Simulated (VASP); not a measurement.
A run of VASP 6.6.1:

INCAR

```
SYSTEM = NiTeSe
PREC = Accurate
ENCUT = 520
EDIFF = 1E-6
ISMEAR = 0
SIGMA = 0.1
LREAL = .False.
LASPH = .True.
NELM = 150
ALGO = Normal
ISIF = 2
LWAVE = .False.
LCHARG = .True.
ISPIN = 2
MAGMOM = 2 0 0
LORBIT = 11
LMAXMIX = 4
GGA = PS
LELF = .True.
LVHAR = .True.
NBANDS = 22
```

The input KPOINTS:

```
Automatic mesh
0
Gamma
  6 6 4
  0 0 0
```

File POSCAR:

```
NiTeSe
1.0
    3.7194180861      0.0000000000      0.0000000000
   -1.8597090431      3.2211105499      0.0000000000
    0.0000000000      0.0000000000      5.1567735700
Ni Te Se
1 1 1
Direct
    0.0000000000      0.0000000000      0.0128676500
    0.6666666700      0.3333333300      0.7493096600
    0.3333333300      0.6666666700      0.2378226800
```

Potentials or basis: VASP PAW PBE potentials, release 64 (Ni, Te, Se).

Command:

```sh
$ cat potpaw_PBE.64/Ni/POTCAR potpaw_PBE.64/Te/POTCAR potpaw_PBE.64/Se/POTCAR > POTCAR
$ mpirun -np 1 vasp_std > vasp.out
```

Hardware: 1 thread of Intel Xeon 6975P-C (shared host).

Question: How long does it take, and how much memory?

Answer: Run time: 48 s on 1 thread of Intel Xeon 6975P-C, on a shared host, peak memory 0.23 GiB. Counts: scf iterations 16, k points 24.
